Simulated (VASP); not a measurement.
Te, 2 atoms in the cell. Symmetry: P6_3/mmc, No. 194, hexagonal system. Conventional cell: a = 2.635 Å, b = 2.635 Å, c = 4.188 Å, α = 90.00°, β = 90.00°, γ = 120.00°. Within 3.4 Å of Te (site symmetry -6m2) lie 12 Te at 2.59 to 2.63 Å. This isn't the form of Te at room conditions, which is trigonal, of chains.

* Program: VASP 6.6.1
* Task: single point
* Functional: PBE
* Potentials or basis: VASP PAW PBE potentials, release 64 (Te)
* Cutoff: 520 eV
* k mesh: 14 × 14 × 8
* Occupations: fermi-dirac, width 0.1 eV
* Spin: no spin polarisation
* Dipole correction: no
* Further INCAR settings: ALGO = Normal; EDIFF = 1e-07; NBANDS = 13

Potentials or basis: VASP PAW PBE potentials, release 64 (Te).

The run is started by

```sh
$ cat potpaw_PBE.64/Te/POTCAR > POTCAR
$ mpirun -np 1 vasp_std > vasp.out
```

Hardware: 1 thread of Intel Xeon 8481C, with other jobs on the host.

How long does it take, and how much memory?

Run time: 17 s on 1 thread of Intel Xeon 8481C, on a shared host, peak memory 0.16 GiB. Counts: scf iterations 13, k points 120.
